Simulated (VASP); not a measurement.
A run of VASP 6.6.1 is set up as follows.

File INCAR:

```
PREC     = Accurate       # precision mode
ENCUT    = 520            # plane-wave cutoff, eV
EDIFF    = 1E-6           # SCF threshold, eV
ISMEAR   = -1             # smearing method
SIGMA    = 0.1            # smearing width, eV
LREAL    = False          # projectors in reciprocal space
LASPH    = True           # aspherical terms in the spheres
NELM     = 80             # most SCF steps
ALGO     = Normal         # electronic algorithm
ISIF     = 2              # what is computed and relaxed
LWAVE    = False          # write WAVECAR
LCHARG   = False          # write CHGCAR
GGA      = PS             # functional
NBANDS   = 25             # bands
```

KPOINTS

```
Automatic mesh
0
Gamma
  10 10 13
```

Contents of POSCAR:

```
Zn
1.0
    4.5192968309      0.0000000000      0.0000000000
   -2.2596484155      3.9138258628      0.0000000000
    0.0000000000      0.0000000000      2.7564521828
Zn
3
Direct
    1.0000000000      0.0000000000      1.0000000000
    0.3333333333      0.6666666667      0.5000000000
    0.6666666667      0.3333333333      0.5000000000
```

Potentials or basis: VASP PAW PBE potentials, release 64 (Zn).

The run is started by

```bash
$ cat potpaw_PBE.64/Zn/POTCAR > POTCAR
$ mpirun -np 1 vasp_std > vasp.out
```

(1) Estimate the band gap on the k mesh.

(2) Predict the pressure.

## Answers

(1) zero (bands 18 and 19 overlap by 5.12 eV).

(2) -6.4 GPa.

Caveat: the cell stands under tension; the PAW data sets were made with another functional, which shifts forces and pressure a little.

Timing: the PBEsol single point behind this (3 atoms in its input) took 73 s of wall time on one MPI rank of Intel Xeon 8481C. The host was shared with other jobs, which can slow a run.
